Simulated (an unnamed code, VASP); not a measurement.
## One calculation of MgSe, two programs

```xyz
2
Lattice="0.0000 2.6699 2.6699 2.6699 0.0000 2.6699 2.6699 2.6699 0.0000" Properties=species:S:1:pos:R:3 pbc="T T T"
Se    2.6699    2.6699    2.6699
Mg    0.0000    0.0000    0.0000
```

Change from the starting cell: volume scaled by 0.94.

Alike in both runs: task single point; functional PBE; k mesh 8 × 8 × 8; occupations fermi-dirac, width 0.05 eV; no spin polarisation.

```csv
,VASP,unnamed code
version,VASP 6.6.1,unnamed code
potentials or method,"VASP PAW PBE potentials, release 64 (Se, Mg), cutoff 600 eV","all-electron LAPW, scalar-relativistic"
```

```csv
,VASP,unnamed code,unnamed code less VASP
gap on the k mesh at the Fermi level (eV),1.91,1.92,+0.017
least direct gap on the mesh (eV),3.03,3.04,+0.005
pressure (GPa),6.7,6.8,+0.10
```

The unnamed code ran all-electron here, and VASP with PAW potentials.

How long it took:

|  | VASP | unnamed code |
| --- | --- | --- |
| wall time | not given | 7.9 s |
| run on | 1 core | 1 thread |
| processor | AMD EPYC 7R13 (Zen 3) | Intel Xeon Platinum 8259CL (Skylake/Cascade Lake) |
| launch command | `mpirun -np 1 vasp_std > vasp.out` | `dft run input.yaml --threads 1 --pin off --max-ram 2560MiB --backend cpu --events-out ev --progress --plain --runs-dir out` |

Each time is that of a single run on a host shared with other jobs, which can slow it. A time includes anything else that the run computed. The unnamed code was a development build.
